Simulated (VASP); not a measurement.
# B3H8N3 in VASP: a series of runs

Runs on B3H8N3. Level: PBE. Tasks: single point.

All numbers are computed with VASP 6.6.1; they aren't measurements. Logs are shortened: lines on timing, memory, paths and dates and some standing lists are left out, and cuts for length are marked.

## 1. The cell of the first run

The cell holds a wire or tube with vacuum around it, 28 atoms: a = 14.800 Å, b = 14.100 Å, c = 4.225 Å, α = 90.00°, β = 90.00°, γ = 90.00°.

## 2. Single point, PBE

The input, INCAR:

```
SYSTEM = B3H8N3
PREC = Accurate ; ENCUT = 520
EDIFF = 1E-6 ; ISMEAR = 0
SIGMA = 0.05 ; LREAL = Auto
LASPH = .True. ; NELM = 80
ALGO = Normal ; ISIF = 2
LWAVE = .False. ; LCHARG = .False.
GGA = PE ; NBANDS = 52
```

The input, KPOINTS:

```
Automatic mesh
0
Gamma
  1 1 8
  0 0 0
```

The input, POSCAR:

```
B3H8N3
1.0
   14.8000000000      0.0000000000      0.0000000000
    0.0000000000     14.1000000000      0.0000000000
    0.0000000000      0.0000000000      4.2245145362
B N H
6 6 16
Direct
    0.3705449276      0.4738495123      0.9998058547
    0.5431516908      0.4738495123      0.9998058547
    0.4568483092      0.6307524385      0.9998058547
    0.5431516908      0.3692475615      0.4998058547
    0.4568483092      0.5261504877      0.4998058547
    0.6294550724      0.5261504877      0.4998058547
    0.3705449276      0.4738495123      0.6251941453
    0.5431516908      0.4738495123      0.6251941453
    0.4568483092      0.6307524385      0.6251941453
    0.5431516908      0.3692475615      0.1251941453
    0.4568483092      0.5261504877      0.1251941453
    0.6294550724      0.5261504877      0.1251941453
    0.3705449276      0.3944197691      0.0950197551
    0.3050102469      0.5135643839      0.0950197551
    0.3913136285      0.6704673101      0.0950197551
    0.5223829898      0.6704673101      0.0950197551
    0.4776170102      0.3295326899      0.5950197551
    0.6086863715      0.3295326899      0.5950197551
    0.6949897531      0.4864356161      0.5950197551
    0.6294550724      0.6055802309      0.5950197551
    0.3705449276      0.4057668753      0.5435822307
    0.3143723442      0.5078908308      0.5435822307
    0.4006757258      0.6647937570      0.5435822307
    0.5130208926      0.6647937570      0.5435822307
    0.4869791074      0.3352062430      0.0435822307
    0.5993242742      0.3352062430      0.0435822307
    0.6856276558      0.4921091692      0.0435822307
    0.6294550724      0.5942331247      0.0435822307
```

Potentials or basis: VASP PAW PBE potentials, release 64 (B, N, H).

Run with:

```sh
cat potpaw_PBE.64/B/POTCAR potpaw_PBE.64/N/POTCAR potpaw_PBE.64/H/POTCAR > POTCAR
mpirun -np 1 vasp_std > vasp.out
```

OUTCAR:

```text
SYSTEM = B3H8N3
   PREC = Accurate
   ENCUT = 520
   EDIFF = 1E-6
   ISMEAR = 0
   LREAL = Auto
   LASPH = .True.
   NELM = 80
   ISIF = 2
   GGA = PE

 ion  position               nearest neighbor table
   1  0.371  0.474  1.000-  13 1.19  14 1.19  11 1.57   7 1.58
   2  0.543  0.474  1.000-  12 1.57  11 1.57  10 1.57   8 1.58
   3  0.457  0.631  1.000-  16 1.19  15 1.19  11 1.57   9 1.58
   4  0.543  0.369  0.500-  17 1.19  18 1.19   8 1.57  10 1.58
   5  0.457  0.526  0.500-   7 1.57   8 1.57   9 1.57  11 1.58
   6  0.629  0.526  0.500-  20 1.19  19 1.19   8 1.57  12 1.58
   7  0.371  0.474  0.625-  21 1.02  22 1.02   5 1.57   1 1.58
   8  0.543  0.474  0.625-   6 1.57   5 1.57   4 1.57   2 1.58
   9  0.457  0.631  0.625-  23 1.02  24 1.02   5 1.57   3 1.58
  10  0.543  0.369  0.125-  25 1.02  26 1.02   2 1.57   4 1.58
  11  0.457  0.526  0.125-   1 1.57   2 1.57   3 1.57   5 1.58
  12  0.629  0.526  0.125-  28 1.02  27 1.02   2 1.57   6 1.58
  13  0.371  0.394  0.095-   1 1.19
  14  0.305  0.514  0.095-   1 1.19
  15  0.391  0.670  0.095-   3 1.19
  16  0.522  0.670  0.095-   3 1.19
  17  0.478  0.330  0.595-   4 1.19
  18  0.609  0.330  0.595-   4 1.19
[... 8 lines left out ...]
  27  0.686  0.492  0.044-  12 1.02
  28  0.629  0.594  0.044-  12 1.02

  LATTYP: Found a simple orthorhombic cell.
 ALAT       =     4.2245145362
 B/A-ratio  =     3.3376616128
 C/A-ratio  =     3.5033611254

  Lattice vectors:

 A1 = (   0.0000000000,   0.0000000000,  -4.2245145362)
 A2 = (   0.0000000000,  14.1000000000,   0.0000000000)
 A3 = (  14.8000000000,   0.0000000000,   0.0000000000)

Analysis of symmetry for initial positions (statically):
=====================================================================
 Subroutine PRICEL returns:
 Original cell was already a primitive cell.

 Routine SETGRP: Setting up the symmetry group for a
 simple orthorhombic supercell.

 Subroutine GETGRP returns: Found  2 space group operations
 (whereof  1 operations were pure point group operations)
 out of a pool of  8 trial point group operations.

The static configuration has the point symmetry C_1 .
 The point group associated with its full space group is C_2 .

Analysis of symmetry for dynamics (positions and initial velocities):
=====================================================================
 Subroutine PRICEL returns:
 Original cell was already a primitive cell.

 Routine SETGRP: Setting up the symmetry group for a
 simple orthorhombic supercell.

 Subroutine GETGRP returns: Found  2 space group operations
 (whereof  1 operations were pure point group operations)
 out of a pool of  8 trial point group operations.

The dynamic configuration has the point symmetry C_1 .
 The point group associated with its full space group is C_2 .

 Subroutine INISYM returns: Found  2 space group operations
 (whereof  1 operations are pure point group operations),
 and found     1 'primitive' translations

----------------------------------------------------------------------------------------

                                     Primitive cell

  volume of cell :     881.5717

  direct lattice vectors                    reciprocal lattice vectors
    14.800000000  0.000000000  0.000000000     0.067567568  0.000000000  0.000000000
     0.000000000 14.100000000  0.000000000     0.000000000  0.070921986  0.000000000
     0.000000000  0.000000000  4.224514536     0.000000000  0.000000000  0.236713590

  length of vectors
    14.800000000 14.100000000  4.224514536     0.067567568  0.070921986  0.236713590

  position of ions in fractional coordinates (direct lattice)
     0.370544928  0.473849512  0.999805855
     0.543151691  0.473849512  0.999805855
     0.456848309  0.630752438  0.999805855
     0.543151691  0.369247562  0.499805855
     0.456848309  0.526150488  0.499805855
     0.629455072  0.526150488  0.499805855
[... 20 lines left out ...]
     0.685627656  0.492109169  0.043582231
     0.629455072  0.594233125  0.043582231

  ion indices of the primitive-cell ions
   primitive index   ion index
                 1           1
                 2           2
                 3           3
                 4           4
                 5           5
                 6           6
[... 20 lines left out ...]
                27          27
                28          28

----------------------------------------------------------------------------------------

 KPOINTS: Automatic mesh

Automatic generation of k-mesh.
 Grid dimensions read from file:
 generate k-points for:    1    1    8

 Generating k-lattice:

  Cartesian coordinates                     Fractional coordinates (reciprocal lattice)
     0.067567568  0.000000000  0.000000000     1.000000000  0.000000000  0.000000000
     0.000000000  0.070921986  0.000000000     0.000000000  1.000000000  0.000000000
     0.000000000  0.000000000  0.029589199     0.000000000  0.000000000  0.125000000

  Length of vectors
     0.067567568  0.070921986  0.029589199

  Shift w.r.t. Gamma in fractional coordinates (k-lattice)
     0.000000000  0.000000000  0.000000000

 Subroutine IBZKPT returns following result:
 ===========================================

 Found      5 irreducible k-points:

 Following reciprocal coordinates:
            Coordinates               Weight
  0.000000  0.000000  0.000000      1.000000
  0.000000  0.000000  0.125000      2.000000
  0.000000  0.000000  0.250000      2.000000
  0.000000  0.000000  0.375000      2.000000
  0.000000  0.000000  0.500000      1.000000
   k-points           NKPTS =      5   k-points in BZ     NKDIM =      5   number of bands    NBANDS=     52
   number of dos      NEDOS =    301   number of ions     NIONS =     28
   total plane-waves  NPLWV = 387072
   dimension x,y,z NGX =   112 NGY =  108 NGZ =   32
   dimension x,y,z NGXF=   224 NGYF=  216 NGZF=   64
   ions per type =               6   6  16
   NGX,Y,Z   is equivalent  to a cutoff of  12.58, 12.73, 12.59 a.u.
   NGXF,Y,Z  is equivalent  to a cutoff of  25.16, 25.47, 25.19 a.u.
 SYSTEM =  B3H8N3
   PREC   = accura    normal or accurate (medium, high low for compatibility)
   ISTART =      0    job   : 0-new  1-cont  2-samecut
   ICHARG =      2    charge: 1-file 2-atom 10-const
   ISPIN  =      1    spin polarized calculation?
   LNONCOLLINEAR =      F non collinear calculations
   LSORBIT =      F    spin-orbit coupling
   LASPH  =      T    aspherical Exc in radial PAW
   ENCUT  =  520.0 eV  38.22 Ry    6.18 a.u.  27.52 26.22  7.85*2*pi/ulx,y,z
   NELM   =     80;   NELMIN=  2; NELMDL= -5     # of ELM steps
   EDIFF  = 0.1E-05   stopping-criterion for ELM
   LREAL  =      T    real-space projection
   EDIFFG = 0.1E-04   stopping-criterion for IOM
   NSW    =      0    number of steps for IOM
   IBRION =     -1    ionic relax: 0-MD 1-quasi-New 2-CG
   NFREE  =      0    steps in history (QN), initial steepest desc. (CG)
   ISIF   =      2    stress and relaxation
   ISYM   =      2    0-nonsym 1-usesym 2-fastsym
   POTIM  = 0.5000    time-step for ionic-motion
   TEBEG  =    0.0;   TEEND  =   0.0 temperature during run
   PSTRESS=    0.0 pullay stress
   NELECT =      64.0000    total number of electrons
   NUPDOWN=      -1.0000    fix difference up-down
   EMIN   =  10.00;   EMAX   =-10.00  energy-range for DOS
   EFERMI =   0.00;   METHOD = LEGACY
   ISMEAR =     0;   SIGMA  =   0.05  broadening in eV -4-tet -1-fermi 0-gaus
   EFERMI_NEDOS =   21; number of points for ismear=-14 and -15
   IALGO  =     38    algorithm
   IMIX   =      4    mixing-type and parameters
     AMIX     =   0.40;   BMIX     =  1.00
     AMIX_MAG =   1.60;   BMIX_MAG =  1.00
  volume/ion in A,a.u.               =      31.48       212.47
  Fermi-wavevector in a.u.,A,eV,Ry     =   0.682940  1.290569  6.345845  0.466406
  Thomas-Fermi vector in A             =   1.762159
   LORBIT       =      0    0 simple, 1 ext, 2 COOP (PROOUT), +10 PAW based schemes
   GGA     = PE    functional components
   LHFCALC =     F    Hartree Fock is set to
   AEXX    =    0.0000 exact exchange contribution
   IVDW    =     0    specifies the selected vdW correction
   LEPSILON=     F    determine dielectric tensor
   LRPA    =     F    only Hartree local field effects (RPA)
 non-spin polarized calculation
 Gauss-broadening in eV      SIGMA  =   0.05
  energy-cutoff  :      520.00
  volume of cell :      881.57
 maximum number of plane-waves:     23774
 NGX is ok and might be reduce to   112

 number of electron      63.9999988 magnetization

 Free energy of the ion-electron system (eV)
  ---------------------------------------------------
  ext. energy  EPLUGINS =         0.00000000
  ---------------------------------------------------
  free energy    TOTEN  =      -156.50437869 eV

  energy without entropy =     -156.50437869  energy(sigma->0) =     -156.50437869

 E-fermi :  -4.3520     XC(G=0):  -2.4996

 val. band max:       -4.5831724164   @ k =   0.0000   0.0000   0.0000
 cond. band min:       0.2499602946   @ k =   0.0000   0.0000   0.0000
 fundamental gap:      4.8331327110
 Fermi energy:        -4.3519790109

 k-point     1 :       0.0000    0.0000    0.0000
  band No.  band energies     occupation
      1     -22.5910      2.00000
      2     -21.6585      2.00000
      3     -21.0455      2.00000
      4     -20.8019      2.00000
      5     -19.3470      2.00000
      6     -18.5941      2.00000
[... 36 lines left out ...]
     43       2.6651      0.00000
     44       2.7133      0.00000

 k-point     2 :       0.0000    0.0000    0.1250
  band No.  band energies     occupation
      1     -22.5241      2.00000
      2     -21.6358      2.00000
      3     -21.0250      2.00000
      4     -20.7988      2.00000
      5     -19.3888      2.00000
      6     -18.7704      2.00000
[... 36 lines left out ...]
     43       2.7748      0.00000
     44       2.8635      0.00000

 k-point     3 :       0.0000    0.0000    0.2500
  band No.  band energies     occupation
      1     -22.3333      2.00000
      2     -21.5924      2.00000
      3     -20.9709      2.00000
      4     -20.7956      2.00000
      5     -19.5027      2.00000
      6     -19.1719      2.00000
[... 36 lines left out ...]
     43       3.0809      0.00000
     44       3.2292      0.00000

 k-point     4 :       0.0000    0.0000    0.3750
  band No.  band energies     occupation
      1     -22.0552      2.00000
      2     -21.6078      2.00000
      3     -20.9020      2.00000
      4     -20.8058      2.00000
      5     -19.6416      2.00000
      6     -19.5466      2.00000
[... 36 lines left out ...]
     43       3.1983      0.00000
     44       3.4642      0.00000

 k-point     5 :       0.0000    0.0000    0.5000
  band No.  band energies     occupation
      1     -21.7730      2.00000
      2     -21.7730      2.00000
      3     -20.8416      2.00000
      4     -20.8416      2.00000
      5     -19.7011      2.00000
      6     -19.7011      2.00000
[... 36 lines left out ...]
     43       3.2808      0.00000
     44       3.2808      0.00000
 [bands above 44 left out]

------------------------ aborting loop because EDIFF is reached ----------------------------------------

  FORCE on cell =-STRESS in cart. coord.  units (eV):
  Direction    XX          YY          ZZ          XY          YZ          ZX
  --------------------------------------------------------------------------------------
  -------------------------------------------------------------------------------------
  Total        4.4523770      3.4811175     12.7110257     -0.8413263      0.0000000      0.0000000
  in kB        8.0917951      6.3266182     23.1011470     -1.5290349      0.0000000      0.0000000
  external PRESSURE =      12.5065201 kB  Pullay stress =       0.0000000 kB

 VOLUME and BASIS-vectors are now :
 -----------------------------------------------------------------------------
  energy-cutoff  :      520.00
  volume of cell :      881.57
      direct lattice vectors                 reciprocal lattice vectors
    14.800000000  0.000000000  0.000000000     0.067567568  0.000000000  0.000000000
     0.000000000 14.100000000  0.000000000     0.000000000  0.070921986  0.000000000
     0.000000000  0.000000000  4.224514536     0.000000000  0.000000000  0.236713590

 POSITION                                       TOTAL-FORCE (eV/Angst)
 -----------------------------------------------------------------------------------
      5.48406      6.68128      4.22369         0.198769      0.206523     -0.149241
      8.03865      6.68128      4.22369        -0.513717      0.295114     -0.843694
      6.76135      8.89361      4.22369        -0.081754     -0.277214     -0.148466
      8.03865      5.20639      2.11144         0.081754      0.277214     -0.148466
      6.76135      7.41872      2.11144         0.513717     -0.295114     -0.843694
      9.31594      7.41872      2.11144        -0.198769     -0.206523     -0.149241
[... 20 lines left out ...]
     10.14729      6.93874      0.18411         0.069842      0.292503     -0.198693
      9.31594      8.37869      0.18411         0.100056     -0.086301     -0.204458
 -----------------------------------------------------------------------------------
    total drift:                               -0.000000      0.000000     -0.001837

  FREE ENERGIE OF THE ION-ELECTRON SYSTEM (eV)
  ---------------------------------------------------
  free  energy   TOTEN  =      -156.5043786881 eV

  energy  without entropy=     -156.5043786881  energy(sigma->0) =     -156.50437869
```

It took 8.6 min on 1 thread of Intel Xeon Platinum 8259CL at 2.50GHz (Skylake/Cascade Lake), shared host; peak memory 0.8 GiB.

Results:

- Free energy: -156.5044 eV
- Largest force: 1.338 eV/Å
- Band gap on the k mesh: 4.83 eV

Forces on the atoms (eV/Å):
```
B    0.199  0.207 -0.149
B   -0.514  0.295 -0.844
B   -0.082 -0.277 -0.148
B    0.082  0.277 -0.148
B    0.514 -0.295 -0.844
B   -0.199 -0.207 -0.149
N    0.251  0.753  1.077
N   -0.458  0.265 -0.004
N   -0.527 -0.594  1.077
N    0.527  0.594  1.077
N    0.458 -0.265 -0.004
N   -0.251 -0.753  1.077
H   -0.157 -0.847 -0.067
H   -0.668  0.342 -0.033
H   -0.630  0.407 -0.033
H    0.655  0.560 -0.067
H   -0.655 -0.560 -0.067
H    0.630 -0.407 -0.033
H    0.668 -0.342 -0.033
H    0.157  0.847 -0.067
H   -0.100  0.086 -0.204
H   -0.070 -0.293 -0.199
H    0.218  0.207 -0.199
H   -0.125  0.044 -0.204
H    0.125 -0.044 -0.204
H   -0.218 -0.207 -0.199
H    0.070  0.293 -0.199
H    0.100 -0.086 -0.204
```

Levels at points of the mesh, in eV from the valence-band top:
| k point | band 28 | band 29 | band 30 | band 31 | band 32 | band 33 | band 34 | band 35 | band 36 | band 37 |
| --- | --- | --- | --- | --- | --- | --- | --- | --- | --- | --- |
| (0.00, 0.00, 0.00) | -0.88 | -0.85 | -0.24 | -0.20 | 0.00 | 4.83 | 5.22 | 5.43 | 5.50 | 5.81 |
| (0.00, 0.00, 0.50) | -1.50 | -1.16 | -1.16 | -0.95 | -0.95 | 5.95 | 5.95 | 6.76 | 6.76 | 7.02 |

## 3. Single point, PBE

This run uses another cell than the first one.

INCAR is that of step 2.

The input, KPOINTS:

```
regular mesh
0
Gamma
  1 1 8
  0 0 0
```

The input, POSCAR:

```
B3H8N3
1.0
   14.8000000000      0.0000000000      0.0000000000
    0.0000000000     14.1000000000      0.0000000000
    0.0000000000      0.0000000000      4.3706524628
B N H
6 6 16
Direct
    0.3680464076      0.4753030127      1.0016365105
    0.5416059067      0.4747828778      0.9972242409
    0.4544057231      0.6322996852      1.0016383314
    0.5455942769      0.3677003148      0.5016383314
    0.4583940933      0.5252171222      0.4972242409
    0.6319535924      0.5246969873      0.5016365105
    0.3719924515      0.4759177148      0.6358370352
    0.5436086088      0.4735718757      0.6294684990
    0.4558722192      0.6284081827      0.6358381478
    0.5441277808      0.3715918173      0.1358381478
    0.4563913912      0.5264281243      0.1294684990
    0.6280075485      0.5240822852      0.1358370352
    0.3640810139      0.3920664834      0.0818068945
    0.3001684377      0.5176596385      0.0817643867
    0.3855227932      0.6728273621      0.0817688884
    0.5211002287      0.6775179676      0.0818119736
    0.4788997713      0.3224820324      0.5818119736
    0.6144772068      0.3271726379      0.5817688884
    0.6998315623      0.4823403615      0.5817643867
    0.6359189861      0.6079335166      0.5818068945
    0.3715346479      0.4075138974      0.5569333655
    0.3151866881      0.5057565497      0.5433668482
    0.4028522718      0.6651311941      0.5433741664
    0.5120812942      0.6630267557      0.5569386552
    0.4879187058      0.3369732443      0.0569386552
    0.5971477282      0.3348688059      0.0433741664
    0.6848133119      0.4942434503      0.0433668482
    0.6284653521      0.5924861026      0.0569333655
```

Potentials or basis: VASP PAW PBE potentials, release 64 (B, N, H).

Run with:

```sh
cat potpaw_PBE.64/B/POTCAR potpaw_PBE.64/N/POTCAR potpaw_PBE.64/H/POTCAR > POTCAR
mpirun -np 1 vasp_std > vasp.out
```

It took 9.9 min on 1 thread of Intel Xeon Platinum 8259CL at 2.50GHz (Skylake/Cascade Lake), shared host; peak memory 0.89 GiB.

The run converged. Its results:

* Free energy: -157.1134 eV
* Largest force: 0.023 eV/Å
* Band gap on the k mesh: 5.17 eV

Forces on the atoms (eV/Å):
```
B   -0.002  0.007 -0.001
B    0.011 -0.006  0.004
B   -0.008 -0.003 -0.001
B    0.008  0.003 -0.001
B   -0.011  0.006  0.004
B    0.002 -0.007 -0.001
N   -0.019 -0.009 -0.010
N    0.000  0.000  0.004
N   -0.002  0.020 -0.010
N    0.002 -0.020 -0.010
N    0.000  0.000  0.004
N    0.019  0.009 -0.010
H    0.004 -0.014  0.002
H   -0.008  0.007 -0.003
H   -0.010  0.004 -0.003
H    0.014  0.003  0.002
H   -0.014 -0.003  0.002
H    0.010 -0.004 -0.003
H    0.008 -0.007 -0.003
H   -0.004  0.014  0.002
H    0.005 -0.005  0.003
H   -0.002  0.005  0.004
H   -0.005 -0.001  0.004
H    0.007 -0.001  0.004
H   -0.007  0.001  0.004
H    0.005  0.001  0.004
H    0.002 -0.005  0.004
H   -0.005  0.005  0.003
```

Levels at points of the mesh, in eV from the valence-band top:
```tsv
k point	band 28	band 29	band 30	band 31	band 32	band 33	band 34	band 35	band 36	band 37
(0.00, 0.00, 0.00)	-0.76	-0.69	-0.10	-0.01	0.00	5.17	5.55	5.76	5.80	6.12
(0.00, 0.00, 0.50)	-1.43	-0.98	-0.98	-0.63	-0.63	6.09	6.09	6.76	6.76	7.18
```
